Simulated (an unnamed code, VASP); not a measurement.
**LaScN2: VASP beside the unnamed code**

Contents of POSCAR:

```
LaScN2
1.0
    3.5629521883      0.0000000000      0.0000000000
    0.0000000000      3.5629521883      0.0000000000
    0.0000000000      0.0000000000      5.0021617775
Sc N La
1 2 1
Direct
    0.0000000000      0.0000000000      0.0000000000
    0.0000000000      0.0000000000      0.5000000000
    0.5000000000      0.5000000000      0.0000000000
    0.5000000000      0.5000000000      0.5000000000
```

INCAR.step1

```
PREC = Accurate
ENCUT = 520
ISMEAR = -1
SIGMA = 0.02
LREAL = False
LASPH = True
NELM = 80
NBANDS = 24
GGA = PE
ALGO = Normal
EDIFF = 1E-4
LWAVE = True
LCHARG = False
```

The input INCAR.step2:

```
PREC = Accurate
ENCUT = 520
EDIFF = 1E-7
ISMEAR = -1
SIGMA = 0.02
LREAL = False
LASPH = True
NELM = 80
ALGO = Normal
ISIF = 2
LWAVE = False
LCHARG = True
METAGGA = R2SCAN
LMIXTAU = True
LELF = True
LVHAR = True
NBANDS = 24
ISTART = 1
```

KPOINTS

```
Automatic mesh
0
Gamma
  6 6 4
```

Input for the unnamed code:

```yaml
crystal:
  lattice:
    - [3.5629521883, 0.0, 0.0]
    - [0.0, 3.5629521883, 0.0]
    - [0.0, 0.0, 5.0021617775]
  atoms:
    - { symbol: Sc, position: [0.0, 0.0, 0.0] }
    - { symbol: "N", position: [0.0, 0.0, 0.5] }
    - { symbol: La, position: [0.5, 0.5, 0.5] }
    - { symbol: "N", position: [0.5, 0.5, 0.0] }
kpoints:
  mp_grid: { grid: [6, 6, 4] }
hamiltonian:
  xc: r2scan
scf:
  occupations: { method: fermi_dirac, width: 0.02 }
  n_extra_bands: 5
output:
  forces: true
  stress: true
  eigenvalues: true
```

Alike in both runs: task single point; functional r2SCAN; k mesh 6 × 6 × 4; occupations fermi-dirac, width 0.02 eV; no spin polarisation.

```csv
,VASP,unnamed code
version,VASP 6.6.1,unnamed code
potentials or method,"VASP PAW PBE potentials, release 64 (Sc_sv, N, La)","plane waves, PAW"
plane-wave cutoff (eV),520,500
valence electrons in the cell,32,32
```

```csv
,VASP,unnamed code,unnamed code less VASP
pressure (GPa),-4.3,-4.2,+0.07
```

VASP's potentials were made for PBE, not for r2SCAN.

Spin-orbit coupling is off throughout.

Time and hardware:

- unnamed code: 4.3 s of wall time on 2 threads of an Arm Neoverse V2, started by `dft run input.yaml --threads 2 --pin off --max-ram 2764MiB --backend cpu --events-out ev --progress --plain --runs-dir out`.

Each run was timed once on a shared host, so it is rough. A run may also have computed things that aren't shown. The unnamed code was a development build.
